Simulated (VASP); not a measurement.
A run of VASP 6.6.1 is set up as follows.

Contents of POSCAR:

```
MgCd3Te4
1.0
    4.6695667000      0.0000000000      0.0000000000
    0.0000000000      4.6695667000      0.0000000000
    0.0000000000      0.0000000000     13.1342212000
Mg Cd Te
1 3 4
Direct
    0.0000000000      0.0000000000      0.5000000000
    0.0000000000      0.0000000000      0.0000000000
    0.5000000000      0.5000000000      0.2524850000
    0.5000000000      0.5000000000      0.7475150000
    0.5000000000      0.0000000000      0.3792830000
    0.0000000000      0.5000000000      0.6207170000
    0.5000000000      0.0000000000      0.8737790000
    0.0000000000      0.5000000000      0.1262210000
```

Contents of INCAR.step1:

```
ALGO = Normal ; EDIFF = 1E-5
ENCUT = 660 ; GGA = PE
GGA_COMPAT = F ; ISMEAR = 0
LASPH = T ; LCHARG = F
LREAL = F ; LWAVE = T
NBANDS = 41 ; NELM = 120
PREC = Accurate ; SIGMA = 0.02
```

INCAR.step2

```
ALGO = Normal ; EDIFF = 1E-6
ENCUT = 660 ; GGA_COMPAT = F
ISIF = 2 ; ISMEAR = 0
ISTART = 1 ; LASPH = T
LCHARG = F ; LMIXTAU = T
LREAL = F ; LWAVE = F
METAGGA = R2SCAN ; NBANDS = 41
NELM = 120 ; PREC = Accurate
SIGMA = 0.02
```

File KPOINTS:

```
k-points
0
Gamma
  6 6 2
```

Potentials or basis: VASP PAW PBE potentials, release 64 (Mg, Cd, Te).

Command:

```sh
$ cat potpaw_PBE.64/Mg/POTCAR potpaw_PBE.64/Cd/POTCAR potpaw_PBE.64/Te/POTCAR > POTCAR
$ cp INCAR.step1 INCAR
$ mpirun -np 1 vasp_std > vasp.out
$ cp INCAR.step2 INCAR
$ mpirun -np 1 vasp_std > vasp.out
```

(1) Predict the largest force.

(2) What does it give for the pressure?

## Answers

(1) 0.007 eV/Å.

(2) -1.0 GPa.

Caveat: the PAW data sets were made with another functional, which shifts forces and pressure a little.

The r2SCAN single point behind this (8 atoms in its input) took 29 min on one MPI rank of virtual AMD Turin. The host was shared with other jobs, which can slow a run.
